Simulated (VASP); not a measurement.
Set up this calculation in VASP 6.6.1, as the native input.

```
Task                   : single point
Functional             : PBE
Potentials or basis    : VASP PAW PBE potentials, release 64 (Cd, Te)
Cutoff                 : 520 eV
k mesh                 : 6 × 6 × 6
Occupations            : gaussian, width 0.05 eV
Spin                   : no spin polarisation
Dipole correction      : no
Further INCAR settings : ALGO = Normal; EDIFF = 1e-06; NBANDS = 16
```

The structure of CdTe lies in POSCAR:

```
CdTe
1.0
    0.0320500000      3.2050000000      3.2050000000
    3.2050000000      0.0320500000      3.2050000000
    3.2370500000      3.2370500000      0.0000000000
Cd Te
1 1
Direct
    0.0000000000      0.0000000000      0.0000000000
    0.2500000000      0.2500000000      0.2500000000
```

These files were run (other wordings do the same):

INCAR

```
  PREC = Accurate
  ENCUT = 520
  EDIFF = 1E-6
  ISMEAR = 0
  SIGMA = 0.05
  LREAL = F
  LASPH = T
  NELM = 60
  ALGO = Normal
  ISIF = 2
  LWAVE = F
  LCHARG = T
  GGA = PE
  LELF = T
  LVHAR = T
  NBANDS = 16
```

KPOINTS

```
Automatic mesh
0
Gamma
  6 6 6
```

Potentials or basis: VASP PAW PBE potentials, release 64 (Cd, Te).

Launch:

```console
$ cat potpaw_PBE.64/Cd/POTCAR potpaw_PBE.64/Te/POTCAR > POTCAR
$ mpirun -np 1 vasp_std > vasp.out
```

Results of the run:

```yaml
Pressure: 4.4 GPa
Largest_force: 0.159 eV/Å
Band_gap_on_the_k_mesh: 0.84 eV, direct
```

Caveat: spin-orbit coupling is left out, which moves the levels of the heavy elements.

Wall time 58 s on 1 thread of Intel(R) Xeon(R) Platinum 8375C CPU @ 2.90GHz (Ice Lake), on a shared host, peak memory 0.22 GiB.
